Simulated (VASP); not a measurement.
# C (Fmmm) in VASP: a series of runs

The runs below take C through single point, with PBE+D3(BJ).

Program: VASP 6.6.1. These are calculated values, not measurements. Logs are shortened: lines on timing, memory, paths and dates and some standing lists are left out, and cuts for length are marked.

**1. The cell of the first run**

It takes space group Fmmm (No. 69, orthorhombic). Conventional cell: a = 2.466 Å, b = 4.268 Å, c = 6.796 Å, α = 90.00°, β = 90.00°, γ = 90.00°. C (site symmetry m2m) has 3 C at 1.33 to 1.65 Å within 1.8 Å.

**2. Single point, PBE+D3(BJ) (atoms shifted along a free coordinate)**

The input, INCAR:

```
PREC = Accurate ; ENCUT = 520
EDIFF = 1E-7 ; ISMEAR = 0
SIGMA = 0.03 ; LREAL = False
LASPH = True ; NELM = 60
ALGO = Normal ; ISIF = 2
LWAVE = False ; LCHARG = False
GGA = PE ; IVDW = 12
NBANDS = 11
```

The input, KPOINTS:

```
regular mesh
0
Gamma
  16 16 16
```

The input, POSCAR:

```
C
1.0
    0.0000000000      2.1341012763      3.3978816909
    1.2327815012      0.0000000000      3.3978816909
    1.2327815012      2.1341012763      0.0000000000
C
2
Direct
    0.1930543001      0.8069456999      0.1930543001
    0.8069456999      0.1930543001      0.8069456999
```

Potentials or basis: VASP PAW PBE potentials, release 64 (C).

On the command line:

```bash
$ cat potpaw_PBE.64/C/POTCAR > POTCAR
$ mpirun -np 1 vasp_std > vasp.out
```

OUTCAR:

```text
PREC = Accurate
   ENCUT = 520
   EDIFF = 1E-7
   ISMEAR = 0
   LREAL = False
   LASPH = True
   NELM = 60
   ISIF = 2
   GGA = PE
   IVDW = 12
 IVDW          = 12

 ion  position               nearest neighbor table
   1  0.193  0.807  0.193-   2 1.33   2 1.33   2 1.65
   2  0.807  0.193  0.807-   1 1.33   1 1.33   1 1.65

  LATTYP: Found a face centered orthorhombic cell.
 ALAT       =     2.4655630024
 B/A-ratio  =     1.7311269468
 C/A-ratio  =     2.7562724518

  Lattice vectors:

 A1 = (   0.0000000000,   2.1341012763,   3.3978816909)
 A2 = (   1.2327815012,   0.0000000000,   3.3978816909)
 A3 = (   1.2327815012,   2.1341012763,   0.0000000000)

Analysis of symmetry for initial positions (statically):
=====================================================================
 Subroutine PRICEL returns:
 Original cell was already a primitive cell.

 Routine SETGRP: Setting up the symmetry group for a
 face centered orthorhombic supercell.

 Subroutine GETGRP returns: Found  8 space group operations
 (whereof  8 operations were pure point group operations)
 out of a pool of  8 trial point group operations.

The static configuration has the point symmetry D_2h.

Analysis of symmetry for dynamics (positions and initial velocities):
=====================================================================
 Subroutine PRICEL returns:
 Original cell was already a primitive cell.

 Routine SETGRP: Setting up the symmetry group for a
 face centered orthorhombic supercell.

 Subroutine GETGRP returns: Found  8 space group operations
 (whereof  8 operations were pure point group operations)
 out of a pool of  8 trial point group operations.

The dynamic configuration has the point symmetry D_2h.

 Subroutine INISYM returns: Found  8 space group operations
 (whereof  8 operations are pure point group operations),
 and found     1 'primitive' translations

----------------------------------------------------------------------------------------

                                     Primitive cell

  volume of cell :      17.8788

  direct lattice vectors                    reciprocal lattice vectors
     0.000000000  2.134101276  3.397881691    -0.405586878  0.234290662  0.147150503
     1.232781501  0.000000000  3.397881691     0.405586878 -0.234290662  0.147150503
     1.232781501  2.134101276  0.000000000     0.405586878  0.234290662 -0.147150503

  length of vectors
     4.012479064  3.614602359  2.464576736     0.490964459  0.490964459  0.490964459

  position of ions in fractional coordinates (direct lattice)
     0.193054300  0.806945700  0.193054300
     0.806945700  0.193054300  0.806945700
[... 88 lines left out ...]
   NELECT =       8.0000    total number of electrons
   NUPDOWN=      -1.0000    fix difference up-down
   EMIN   =  10.00;   EMAX   =-10.00  energy-range for DOS
   EFERMI =   0.00;   METHOD = LEGACY
   ISMEAR =     0;   SIGMA  =   0.03  broadening in eV -4-tet -1-fermi 0-gaus
   EFERMI_NEDOS =   21; number of points for ismear=-14 and -15
   IALGO  =     38    algorithm
   IMIX   =      4    mixing-type and parameters
     AMIX     =   0.40;   BMIX     =  1.00
     AMIX_MAG =   1.60;   BMIX_MAG =  1.00
  volume/ion in A,a.u.               =       8.94        60.33
  Fermi-wavevector in a.u.,A,eV,Ry     =   1.252156  2.366231 21.332495  1.567894
  Thomas-Fermi vector in A             =   2.386069
   LORBIT       =      0    0 simple, 1 ext, 2 COOP (PROOUT), +10 PAW based schemes
   GGA     = PE    functional components
   LHFCALC =     F    Hartree Fock is set to
   AEXX    =    0.0000 exact exchange contribution
   IVDW    =    12    specifies the selected vdW correction
   LEPSILON=     F    determine dielectric tensor
   LRPA    =     F    only Hartree local field effects (RPA)
 non-spin polarized calculation
 Gauss-broadening in eV      SIGMA  =   0.03
  energy-cutoff  :      520.00
  volume of cell :       17.88
 maximum number of plane-waves:       499
 NGX is ok and might be reduce to    30

 number of electron       8.0000001 magnetization

 Free energy of the ion-electron system (eV)
  ---------------------------------------------------
  ext. energy  EPLUGINS =         0.00000000
  ---------------------------------------------------
  free energy    TOTEN  =       -17.32849902 eV

  energy without entropy =      -17.32828739  energy(sigma->0) =      -17.32839320

 E-fermi :   4.8308     XC(G=0): -10.2109

 val. band max:        4.8271177634   @ k =   0.3125   0.2500   0.0000
 cond. band min:       4.8329274762   @ k =   0.3750   0.3125  -0.0000
 fundamental gap:      0.0058097128
 Fermi energy:         4.8308167906

 k-point     1 :       0.0000    0.0000    0.0000
  band No.  band energies     occupation
      1     -15.1650      2.00000
      2      -2.2184      2.00000
      3      -1.6205      2.00000
      4       5.2611      0.00000
      5       8.6802      0.00000
      6       8.8057      0.00000
      7      16.1808      0.00000
      8      17.3283      0.00000
      9      17.4483      0.00000
     10      26.4384      0.00000
     11      29.3788      0.00000
[... 309 lines left out ...]
 k-point    24 :      -0.0625    0.0625    0.0000
  band No.  band energies     occupation
      1     -14.8059      2.00000
      2      -2.4127      2.00000
      3      -1.7809      2.00000
      4       3.7608      2.00000
      5       9.1222      0.00000
      6       9.7908      0.00000
      7      14.6279      0.00000
      8      17.6690      0.00000
      9      18.4789      0.00000
     10      27.7103      0.00000
     11      27.8226      0.00000

 [... further k-points ...]

------------------------ aborting loop because EDIFF is reached ----------------------------------------

 Edisp (eV)   -0.31053

 E8    (eV) :    -0.0878

  FORCE on cell =-STRESS in cart. coord.  units (eV):
  Direction    XX          YY          ZZ          XY          YZ          ZX
  --------------------------------------------------------------------------------------
  -------------------------------------------------------------------------------------
  Total       5.10727     0.61676    -0.03684    -0.00000     0.00000     0.00000
  in kB     457.67804    55.26963    -3.30148    -0.00000     0.00000     0.00000
  external pressure =      169.88 kB  Pullay stress =        0.00 kB

 VOLUME and BASIS-vectors are now :
 -----------------------------------------------------------------------------
  energy-cutoff  :      520.00
  volume of cell :       17.88
      direct lattice vectors                 reciprocal lattice vectors
     0.000000000  2.134101276  3.397881691    -0.405586878  0.234290662  0.147150503
     1.232781501  0.000000000  3.397881691     0.405586878 -0.234290662  0.147150503
     1.232781501  2.134101276  0.000000000     0.405586878  0.234290662 -0.147150503

 POSITION                                       TOTAL-FORCE (eV/Angst)
 -----------------------------------------------------------------------------------
      1.23278      0.82399      3.39788         0.000000     -8.108731      0.000000
      1.23278      3.44421      3.39788         0.000000      8.108731      0.000000
 -----------------------------------------------------------------------------------
    total drift:                                0.000000      0.000000      0.000000

  FREE ENERGIE OF THE ION-ELECTRON SYSTEM (eV)
  ---------------------------------------------------
  free  energy   TOTEN  =       -17.6390245595 eV

  energy  without entropy=      -17.6388129292  energy(sigma->0) =      -17.63891874
```

Wall time 58 s (1 thread of Intel Xeon 6975P-C (Granite Rapids), shared host); peak memory 0.22 GiB.

Results:

```
Free energy                : -17.6390 eV
Pressure                   : 17.0 GPa
Largest force              : 8.109 eV/Å
Band gap on the k mesh     : zero (bands 4 and 5 overlap by 0.89 eV)
Dispersion energy per atom : -0.155 eV
```

Forces in eV/Å, atoms in the order of the input:
```
C    0.000 -8.109  0.000
C    0.000  8.109  0.000
```

Levels at points of the mesh, in eV from the Fermi level:
```csv
k point,band 1,band 2,band 3,band 4,band 5,band 6,band 7,band 8
"(0.00, 0.00, 0.00)",-20.00,-7.05,-6.45,0.43,3.85,3.97,11.35,12.50
"(0.50, 0.00, 0.00)",-14.56,-14.39,-5.38,-2.06,0.23,5.66,12.42,12.90
"(0.50, 0.50, 0.00)",-19.73,-8.85,-6.47,0.48,3.90,9.80,11.59,12.21
"(0.50, 0.00, 0.50)",-15.33,-12.08,-8.47,-3.42,4.95,6.79,10.69,11.75
"(0.00, 0.50, 0.50)",-15.13,-11.90,-8.51,-4.58,3.03,6.43,12.69,16.49
```

Caveat: the cell differs from its parent crystal (atoms shifted along a free coordinate); the stress differs along the axes, from -0 to 46 GPa; forces of over 1 eV/Å act on the atoms, so gaps and moduli don't describe the material at rest.

**3. Single point, PBE+D3(BJ) (atoms shifted along a free coordinate)**

The input, INCAR:

```
SYSTEM = C
PREC = Accurate ; ENCUT = 520
EDIFF = 1E-6 ; ISMEAR = 0
SIGMA = 0.03 ; LREAL = .False.
LASPH = .True. ; NELM = 60
ALGO = Normal ; ISIF = 2
LWAVE = .False. ; LCHARG = .True.
GGA = PE ; IVDW = 12
LELF = .True. ; LVHAR = .True.
NBANDS = 11
```

The input, KPOINTS:

```
Automatic mesh
0
Gamma
  16 16 16
  0 0 0
```

The input, POSCAR:

```
C
1.0
    0.0000000000      2.1341012763      3.3978816909
    1.2327815012      0.0000000000      3.3978816909
    1.2327815012      2.1341012763      0.0000000000
C
2
Direct
    0.1579107009      0.8420892991      0.1579107009
    0.8420892991      0.1579107009      0.8420892991
```

Potentials or basis: VASP PAW PBE potentials, release 64 (C).

On the command line:

```bash
$ cat potpaw_PBE.64/C/POTCAR > POTCAR
$ mpirun -np 1 vasp_std > vasp.out
```

OUTCAR:

```text
SYSTEM = C
   PREC = Accurate
   ENCUT = 520
   EDIFF = 1E-6
   ISMEAR = 0
   LREAL = .False.
   LASPH = .True.
   NELM = 60
   ISIF = 2
   GGA = PE
   IVDW = 12
 IVDW          = 12

 ion  position               nearest neighbor table
   1  0.158  0.842  0.158-   2 1.35   2 1.46   2 1.46
   2  0.842  0.158  0.842-   1 1.35   1 1.46   1 1.46

  LATTYP: Found a face centered orthorhombic cell.
 ALAT       =     2.4655630024
 B/A-ratio  =     1.7311269468
 C/A-ratio  =     2.7562724518

  Lattice vectors:

 A1 = (   0.0000000000,   2.1341012763,   3.3978816909)
 A2 = (   1.2327815012,   0.0000000000,   3.3978816909)
 A3 = (   1.2327815012,   2.1341012763,   0.0000000000)

Analysis of symmetry for initial positions (statically):
=====================================================================
 Subroutine PRICEL returns:
 Original cell was already a primitive cell.

 Routine SETGRP: Setting up the symmetry group for a
 face centered orthorhombic supercell.

 Subroutine GETGRP returns: Found  8 space group operations
 (whereof  8 operations were pure point group operations)
 out of a pool of  8 trial point group operations.

The static configuration has the point symmetry D_2h.

Analysis of symmetry for dynamics (positions and initial velocities):
=====================================================================
 Subroutine PRICEL returns:
 Original cell was already a primitive cell.

 Routine SETGRP: Setting up the symmetry group for a
 face centered orthorhombic supercell.

 Subroutine GETGRP returns: Found  8 space group operations
 (whereof  8 operations were pure point group operations)
 out of a pool of  8 trial point group operations.

The dynamic configuration has the point symmetry D_2h.

 Subroutine INISYM returns: Found  8 space group operations
 (whereof  8 operations are pure point group operations),
 and found     1 'primitive' translations

----------------------------------------------------------------------------------------
[... 121 lines left out ...]
   IVDW    =    12    specifies the selected vdW correction
   LEPSILON=     F    determine dielectric tensor
   LRPA    =     F    only Hartree local field effects (RPA)
 non-spin polarized calculation
 Gauss-broadening in eV      SIGMA  =   0.03
  energy-cutoff  :      520.00
  volume of cell :       17.88
 maximum number of plane-waves:       499
 NGX is ok and might be reduce to    30

 number of electron       8.0000000 magnetization

 Free energy of the ion-electron system (eV)
  ---------------------------------------------------
  ext. energy  EPLUGINS =         0.00000000
  ---------------------------------------------------
  free energy    TOTEN  =       -18.26442975 eV

  energy without entropy =      -18.26440897  energy(sigma->0) =      -18.26441936

 E-fermi :   4.6687     XC(G=0): -10.2302

 val. band max:        4.6458275788   @ k =  -0.0625   0.3125   0.3750
 cond. band min:       4.6900541179   @ k =  -0.1250   0.2500   0.3750
 fundamental gap:      0.0442265391
 Fermi energy:         4.6687117953

 k-point     1 :       0.0000    0.0000    0.0000
  band No.  band energies     occupation
      1     -15.0826      2.00000
      2      -2.0733      2.00000
      3       0.4798      2.00000
      4       2.7186      2.00000
      5       8.7547      0.00000
      6      11.4982      0.00000
      7      14.2997      0.00000
      8      16.0288      0.00000
      9      17.2264      0.00000
     10      27.1915      0.00000
     11      29.4561      0.00000
[... 309 lines left out ...]
 k-point    24 :      -0.0625    0.0625    0.0000
  band No.  band energies     occupation
      1     -14.7101      2.00000
      2      -1.6595      2.00000
      3      -0.3360      2.00000
      4       1.4024      2.00000
      5       9.1980      0.00000
      6      11.9506      0.00000
      7      14.7799      0.00000
      8      15.6574      0.00000
      9      17.8149      0.00000
     10      26.7274      0.00000
     11      28.3750      0.00000

 [... further k-points ...]

------------------------ aborting loop because EDIFF is reached ----------------------------------------

 Edisp (eV)   -0.30809

 E8    (eV) :    -0.0872

  FORCE on cell =-STRESS in cart. coord.  units (eV):
  Direction    XX          YY          ZZ          XY          YZ          ZX
  --------------------------------------------------------------------------------------
  -------------------------------------------------------------------------------------
  Total      -0.42850     1.49867    -0.01554    -0.00000     0.00000     0.00000
  in kB     -38.39954   134.30024    -1.39220    -0.00000     0.00000     0.00000
  external pressure =       31.50 kB  Pullay stress =        0.00 kB

 VOLUME and BASIS-vectors are now :
 -----------------------------------------------------------------------------
  energy-cutoff  :      520.00
  volume of cell :       17.88
      direct lattice vectors                 reciprocal lattice vectors
     0.000000000  2.134101276  3.397881691    -0.405586878  0.234290662  0.147150503
     1.232781501  0.000000000  3.397881691     0.405586878 -0.234290662  0.147150503
     1.232781501  2.134101276  0.000000000     0.405586878  0.234290662 -0.147150503

 POSITION                                       TOTAL-FORCE (eV/Angst)
 -----------------------------------------------------------------------------------
      1.23278      0.67399      3.39788         0.000000      4.390178      0.000000
      1.23278      3.59421      3.39788         0.000000     -4.390178      0.000000
 -----------------------------------------------------------------------------------
    total drift:                                0.000000      0.000000     -0.000000

  FREE ENERGIE OF THE ION-ELECTRON SYSTEM (eV)
  ---------------------------------------------------
  free  energy   TOTEN  =       -18.5725190354 eV

  energy  without entropy=      -18.5724982585  energy(sigma->0) =      -18.57250865
```

Run time: 54 s. Hardware: 1 thread of Intel Xeon 6975P-C (Granite Rapids), shared host; peak memory 0.22 GiB.

What came out:

| Item | Value |
| --- | --- |
| Free energy | -18.5725 eV |
| Pressure | 3.2 GPa |
| Largest force | 4.390 eV/Å |
| Band gap on the k mesh | zero (bands 4 and 5 overlap by 0.18 eV) |
| Dispersion energy per atom | -0.154 eV |

Forces on the atoms (eV/Å):
```
C    0.000  4.390  0.000
C    0.000 -4.390  0.000
```

Levels at points of the mesh, in eV from the Fermi level:
```tsv
k point	band 2	band 3	band 4	band 5	band 6	band 7
(0.00, 0.00, 0.00)	-6.74	-4.19	-1.95	4.09	6.83	9.63
(0.50, 0.00, 0.00)	-13.00	-6.67	-2.75	2.00	6.97	12.30
(0.50, 0.50, 0.00)	-8.58	-4.17	-1.99	6.75	9.58	10.13
(0.50, 0.00, 0.50)	-14.05	-6.01	-1.15	1.41	7.71	11.01
(0.00, 0.50, 0.50)	-13.90	-6.06	-2.57	0.09	7.35	13.78
```

Caveat: the cell differs from its parent crystal (atoms shifted along a free coordinate); the stress differs along the axes, from -4 to 13 GPa; forces of over 1 eV/Å act on the atoms, so gaps and moduli don't describe the material at rest.

The gap in the log of VASP goes by the Fermi energy; the results here count the filled bands.